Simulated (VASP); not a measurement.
# Ta (Im-3m) in VASP: a series of runs

The runs below take Ta through single point, with LDA, B3LYP+D4.

Program: VASP 6.6.1. These are calculated values, not measurements. Logs are shortened: lines on timing, memory, paths and dates and some standing lists are left out, and cuts for length are marked.

### 1 The cell of the first run

The structure is cubic, space group Im-3m (No. 229). The conventional cell has a = 3.169 Å, b = 3.169 Å, c = 3.169 Å, α = 90.00°, β = 90.00°, γ = 90.00°. Ta (site symmetry m-3m) has 14 Ta at 2.74 to 3.17 Å within 3.6 Å.

### 2 Single point, LDA

INCAR reads:

```
  PREC = Accurate
  ENCUT = 500
  EDIFF = 1E-6
  ISMEAR = -1
  SIGMA = 0.05
  LREAL = False
  LASPH = True
  NELM = 120
  ALGO = Normal
  ISIF = 2
  LWAVE = False
  LCHARG = True
  LELF = True
  LVHAR = True
  NBANDS = 12
  GGA_COMPAT = False
```

KPOINTS reads:

```
Automatic mesh
0
Gamma
  11 11 11
```

POSCAR reads:

```
Ta
1.0
   -1.5843108909      1.5843108909      1.5843108909
    1.5843108909     -1.5843108909      1.5843108909
    1.5843108909      1.5843108909     -1.5843108909
Ta
1
Direct
    0.0000000000      0.0000000000      0.0000000000
```

Potentials or basis: VASP PAW LDA potentials, release 64 (Ta_sv_GW).

On the command line:

```bash
$ cat potpaw_LDA.64/Ta_sv_GW/POTCAR > POTCAR
$ mpirun -np 1 vasp_std > vasp.out
```

OUTCAR:

```text
PREC = Accurate
   ENCUT = 500
   EDIFF = 1E-6
   ISMEAR = -1
   LREAL = False
   LASPH = True
   NELM = 120
   ISIF = 2

 ion  position               nearest neighbor table
   1  0.000  0.000  0.000-

  LATTYP: Found a body centered cubic cell.
 ALAT       =     3.1686217818

  Lattice vectors:

 A1 = (  -1.5843108909,   1.5843108909,   1.5843108909)
 A2 = (   1.5843108909,  -1.5843108909,   1.5843108909)
 A3 = (   1.5843108909,   1.5843108909,  -1.5843108909)

Analysis of symmetry for initial positions (statically):
=====================================================================
 Subroutine PRICEL returns:
 Original cell was already a primitive cell.

 Routine SETGRP: Setting up the symmetry group for a
 body centered cubic supercell.

 Subroutine GETGRP returns: Found 48 space group operations
 (whereof 48 operations were pure point group operations)
 out of a pool of 48 trial point group operations.

The static configuration has the point symmetry O_h .

Analysis of symmetry for dynamics (positions and initial velocities):
=====================================================================
 Subroutine PRICEL returns:
 Original cell was already a primitive cell.

 Routine SETGRP: Setting up the symmetry group for a
 body centered cubic supercell.

 Subroutine GETGRP returns: Found 48 space group operations
 (whereof 48 operations were pure point group operations)
 out of a pool of 48 trial point group operations.

The dynamic configuration has the point symmetry O_h .

 Subroutine INISYM returns: Found 48 space group operations
 (whereof 48 operations are pure point group operations),
 and found     1 'primitive' translations

----------------------------------------------------------------------------------------

                                     Primitive cell

  volume of cell :      15.9067

  direct lattice vectors                    reciprocal lattice vectors
    -1.584310891  1.584310891  1.584310891     0.000000000  0.315594624  0.315594624
     1.584310891 -1.584310891  1.584310891     0.315594624  0.000000000  0.315594624
     1.584310891  1.584310891 -1.584310891     0.315594624  0.315594624  0.000000000

  length of vectors
     2.744106958  2.744106958  2.744106958     0.446318198  0.446318198  0.446318198

  position of ions in fractional coordinates (direct lattice)
     0.000000000  0.000000000  0.000000000

  ion indices of the primitive-cell ions
[... 80 lines left out ...]
   ISIF   =      2    stress and relaxation
   ISYM   =      2    0-nonsym 1-usesym 2-fastsym
   POTIM  = 0.5000    time-step for ionic-motion
   TEBEG  =    0.0;   TEEND  =   0.0 temperature during run
   PSTRESS=    0.0 pullay stress
   NELECT =      13.0000    total number of electrons
   NUPDOWN=      -1.0000    fix difference up-down
   EMIN   =  10.00;   EMAX   =-10.00  energy-range for DOS
   EFERMI =   0.00;   METHOD = LEGACY
   ISMEAR =    -1;   SIGMA  =   0.05  broadening in eV -4-tet -1-fermi 0-gaus
   EFERMI_NEDOS =   21; number of points for ismear=-14 and -15
   IALGO  =     38    algorithm
   IMIX   =      4    mixing-type and parameters
     AMIX     =   0.40;   BMIX     =  1.00
     AMIX_MAG =   1.60;   BMIX_MAG =  1.00
  volume/ion in A,a.u.               =      15.91       107.34
  Fermi-wavevector in a.u.,A,eV,Ry     =   1.530602  2.892418 31.874937  2.342742
  Thomas-Fermi vector in A             =   2.638062
   LORBIT       =      0    0 simple, 1 ext, 2 COOP (PROOUT), +10 PAW based schemes
   GGA     = CA    functional components
   LHFCALC =     F    Hartree Fock is set to
   AEXX    =    0.0000 exact exchange contribution
   IVDW    =     0    specifies the selected vdW correction
   LEPSILON=     F    determine dielectric tensor
   LRPA    =     F    only Hartree local field effects (RPA)
 non-spin polarized calculation
  energy-cutoff  :      500.00
  volume of cell :       15.91
 maximum number of plane-waves:       414
   NGX =  9   NGY =  9   NGZ =  9

 number of electron      12.9999999 magnetization

 Free energy of the ion-electron system (eV)
  ---------------------------------------------------
  ext. energy  EPLUGINS =         0.00000000
  ---------------------------------------------------
  free energy    TOTEN  =       -15.24250251 eV

  energy without entropy =      -15.23382962  energy(sigma->0) =      -15.23816606

 E-fermi :  11.8908     XC(G=0): -13.9715

 val. band max:       11.8780474189   @ k =  -0.3636   0.3636   0.0909
 cond. band min:      11.8978716578   @ k =  -0.1818   0.2727   0.0909
 fundamental gap:      0.0198242389
 Fermi energy:        11.8907653021

 k-point     1 :       0.0000    0.0000    0.0000
  band No.  band energies     occupation
      1     -54.6143      2.00000
      2     -20.5170      2.00000
      3     -20.5170      2.00000
      4     -20.5170      2.00000
      5       3.6433      2.00000
      6      12.5509      0.00000
      7      12.5509      0.00000
      8      12.5509      0.00000
      9      16.2684      0.00000
     10      16.2684      0.00000
     11      27.0769      0.00000
     12      27.0769      0.00000
[... 331 lines left out ...]
 k-point    24 :       0.3636    0.1818    0.0909
  band No.  band energies     occupation
      1     -54.4002      2.00000
      2     -21.9858      2.00000
      3     -21.3285      2.00000
      4     -20.8182      2.00000
      5       8.7555      2.00000
      6      10.0392      2.00000
      7      12.3181      0.00039
      8      16.8637      0.00000
      9      17.5402      0.00000
     10      22.5433      0.00000
     11      23.5545      0.00000
     12      26.3774      0.00000

 [... further k-points ...]

------------------------ aborting loop because EDIFF is reached ----------------------------------------

  FORCE on cell =-STRESS in cart. coord.  units (eV):
  Direction    XX          YY          ZZ          XY          YZ          ZX
  --------------------------------------------------------------------------------------
  -------------------------------------------------------------------------------------
  Total        2.0140378      2.0140378      2.0140378      0.0000000     -0.0000000      0.0000000
  in kB      202.8602607    202.8602607    202.8602607      0.0000000     -0.0000000      0.0000000
  external PRESSURE =     202.8602607 kB  Pullay stress =       0.0000000 kB

 VOLUME and BASIS-vectors are now :
 -----------------------------------------------------------------------------
  energy-cutoff  :      500.00
  volume of cell :       15.91
      direct lattice vectors                 reciprocal lattice vectors
    -1.584310891  1.584310891  1.584310891     0.000000000  0.315594624  0.315594624
     1.584310891 -1.584310891  1.584310891     0.315594624  0.000000000  0.315594624
     1.584310891  1.584310891 -1.584310891     0.315594624  0.315594624  0.000000000

 POSITION                                       TOTAL-FORCE (eV/Angst)
 -----------------------------------------------------------------------------------
      0.00000      0.00000      0.00000         0.000000      0.000000      0.000000
 -----------------------------------------------------------------------------------
    total drift:                                0.000000     -0.000000     -0.000000

  FREE ENERGIE OF THE ION-ELECTRON SYSTEM (eV)
  ---------------------------------------------------
  free  energy   TOTEN  =       -15.2425025051 eV

  energy  without entropy=      -15.2338296221  energy(sigma->0) =      -15.23816606
```

OSZICAR:

```text
N       E                     dE             d eps       ncg     rms          rms(c)
DAV:   1     0.612940271988E+02    0.61294E+02   -0.79194E+03  1392   0.103E+03
DAV:   2    -0.140841363273E+02   -0.75378E+02   -0.72397E+02  1628   0.264E+02
DAV:   3    -0.158699891546E+02   -0.17859E+01   -0.17776E+01  1552   0.375E+01
DAV:   4    -0.158818183981E+02   -0.11829E-01   -0.11829E-01  1540   0.382E+00
DAV:   5    -0.158820731405E+02   -0.25474E-03   -0.25474E-03  1848   0.387E-01    0.931E+01
DAV:   6    -0.153726458736E+02    0.50943E+00   -0.48746E-01  1436   0.632E+00    0.596E+01
DAV:   7    -0.152773976878E+02    0.95248E-01   -0.72509E-01  1516   0.731E+00    0.117E+01
DAV:   8    -0.152423802734E+02    0.35017E-01   -0.10918E-01  1404   0.316E+00    0.494E-01
DAV:   9    -0.152425015538E+02   -0.12128E-03   -0.14518E-03  1580   0.453E-01    0.123E+00
DAV:  10    -0.152425025048E+02   -0.95091E-06   -0.62057E-05  1488   0.101E-01    0.724E-01
DAV:  11    -0.152425025051E+02   -0.38312E-09   -0.42887E-06  1592   0.167E-02
   1 F= -.15242503E+02 E0= -.15238166E+02  d E =-.867288E-02
```

Wall time 13 s (1 thread of Intel Xeon Platinum 8259CL at 2.50GHz (Skylake/Cascade Lake), shared host); peak memory 0.12 GiB.

What came out:

```
Free energy            : -15.2425 eV
Pressure               : 20.3 GPa
Band gap on the k mesh : zero (an odd number of electrons rules out a gap without spin polarisation)
```

Caveat: the cell stands under pressure; spin-orbit coupling is left out, which moves the levels of the heavy elements.

### 3 Single point, LDA

This run uses another cell than the first one, of 15.58 Å³/atom.

INCAR reads:

```
PREC = Accurate ; ENCUT = 500
EDIFF = 1E-6 ; ISMEAR = -1
SIGMA = 0.05 ; LREAL = False
LASPH = True ; NELM = 120
ALGO = Normal ; ISIF = 2
LWAVE = False ; LCHARG = False
GGA = CA ; NBANDS = 12
GGA_COMPAT = False
```

KPOINTS is that of step 2.

POSCAR reads:

```
Ta
1.0
   -1.5732314312      1.5732314312      1.5732314312
    1.5732314312     -1.5732314312      1.5732314312
    1.5732314312      1.5732314312     -1.5732314312
Ta
1
Direct
    0.0000000000      0.0000000000      0.0000000000
```

Potentials or basis: VASP PAW LDA potentials, release 64 (Ta_sv_GW).

On the command line:

```bash
$ cat potpaw_LDA.64/Ta_sv_GW/POTCAR > POTCAR
$ mpirun -np 1 vasp_std > vasp.out
```

It took 3.6 s on 1 thread of AMD EPYC 9R45 (Zen 5), shared host; peak memory 0.1 GiB.

The run converged. Its results:

```yaml
Free_energy: -15.1912 eV
Pressure: 27.0 GPa
Band_gap_on_the_k_mesh: zero (an odd number of electrons rules out a gap without spin polarisation)
```

Levels at points of the mesh, in eV from the Fermi level:
```csv
k point,band 4,band 5,band 6,band 7,band 8,band 9
"(0.00, 0.00, 0.00)",-32.32,-8.31,0.66,0.66,0.66,4.46
```

Caveat: the cell stands under pressure; spin-orbit coupling is left out, which moves the levels of the heavy elements.

### 4 Single point, B3LYP+D4 (22.51 Å³/atom)

This run uses another cell than the first one, of 22.51 Å³/atom.

POSCAR reads:

```
Ta
1.0
   -1.7787874575      1.7787874575      1.7787874575
    1.7787874575     -1.7787874575      1.7787874575
    1.7787874575      1.7787874575     -1.7787874575
Ta
1
Direct
    0.0000000000      0.0000000000      0.0000000000
```

INCAR.step1 reads:

```
ALGO     = Normal         # electronic algorithm
EDIFF    = 1E-5           # SCF threshold, eV
ENCUT    = 400            # plane-wave cutoff, eV
GGA      = PE             # functional
GGA_COMPAT= F            
ISIF     = 2              # what is computed and relaxed
ISMEAR   = 0              # smearing method
LASPH    = T              # aspherical terms in the spheres
LCHARG   = F              # write CHGCAR
LREAL    = F              # projectors in reciprocal space
LWAVE    = T              # write WAVECAR
NBANDS   = 12             # bands
NELM     = 120            # most SCF steps
PREC     = Accurate       # precision mode
SIGMA    = 0.05           # smearing width, eV
```

INCAR.step2 reads:

```
AEXX     = 0.2            # exact-exchange fraction
AGGAC    = 0.81         
AGGAX    = 0.72         
ALDAC    = 0.19         
ALGO     = Normal         # electronic algorithm
EDIFF    = 1E-6           # SCF threshold, eV
ENCUT    = 400            # plane-wave cutoff, eV
GGA      = B3             # functional
GGA_COMPAT= F            
ISIF     = 2              # what is computed and relaxed
ISMEAR   = 0              # smearing method
ISTART   = 1            
IVDW     = 13             # dispersion correction
LASPH    = T              # aspherical terms in the spheres
LCHARG   = F              # write CHGCAR
LHFCALC  = T              # exact exchange
LREAL    = F              # projectors in reciprocal space
LWAVE    = F              # write WAVECAR
NBANDS   = 12             # bands
NELM     = 120            # most SCF steps
PREC     = Accurate       # precision mode
PRECFOCK = Normal       
SIGMA    = 0.05           # smearing width, eV
```

KPOINTS reads:

```
k-points
0
Gamma
  7 7 7
```

Potentials or basis: VASP PAW PBE potentials, release 64 (Ta_pv).

On the command line:

```bash
$ cat potpaw_PBE.64/Ta_pv/POTCAR > POTCAR
$ cp INCAR.step1 INCAR
$ mpirun -np 1 vasp_std > vasp.out
$ cp INCAR.step2 INCAR
$ mpirun -np 1 vasp_std > vasp.out
```

Wall time 16 min (1 thread of Oxide Virtual Turin-like, shared host); peak memory 0.1 GiB.

The run converged. Its results:

```
Free energy                : -12.7440 eV
Pressure                   : -30.6 GPa
Band gap on the k mesh     : zero (an odd number of electrons rules out a gap without spin polarisation)
Dispersion energy per atom : -0.423 eV
```

Levels at points of the mesh, in eV from the Fermi level:
| k point | band 3 | band 4 | band 5 | band 6 | band 7 | band 8 |
| --- | --- | --- | --- | --- | --- | --- |
| (0.00, 0.00, 0.00) | -35.89 | -7.89 | 1.33 | 1.33 | 1.33 | 4.22 |

Caveat: the cell stands under tension; the PAW data sets were made with another functional, which shifts forces and pressure a little; spin-orbit coupling is left out, which moves the levels of the heavy elements.

### 5 The runs side by side

| level | potentials or basis | cell | k mesh | cutoff (eV) | smearing | grid for exact exchange (PRECFOCK) | share of exact exchange | gap on the mesh (eV) | pressure (GPa) |
| --- | --- | --- | --- | --- | --- | --- | --- | --- | --- |
| LDA | VASP PAW LDA potentials, release 64 (Ta_sv_GW) | a = 2.744 Å, angles 109.5°, 1 atom | 11 × 11 × 11 | 500 | fermi-dirac 0.05 eV | - | - | none | 20.3 |
| LDA | VASP PAW LDA potentials, release 64 (Ta_sv_GW) | a = 2.725 Å, angles 109.5°, 1 atom | 11 × 11 × 11 | 500 | fermi-dirac 0.05 eV | - | - | none | 27.0 |
| B3LYP+D4 | VASP PAW PBE potentials, release 64 (Ta_pv) | a = 3.081 Å, angles 109.5°, 1 atom | 7 × 7 × 7 | 400 | gaussian 0.05 eV | Normal | 0.2 | none | -30.6 |

Alike in all rows: task single point; no spin polarisation.

Caveats: spin-orbit coupling is left out, which moves the levels of the heavy elements; the cell stands under pressure (at least some runs); the cell stands under tension (at least some runs); the PAW data sets were made with another functional, which shifts forces and pressure a little (at least some runs).

Absolute energies hang on the potentials; compare differences alone.

The gap in the log of VASP goes by the Fermi energy; the results here count the filled bands.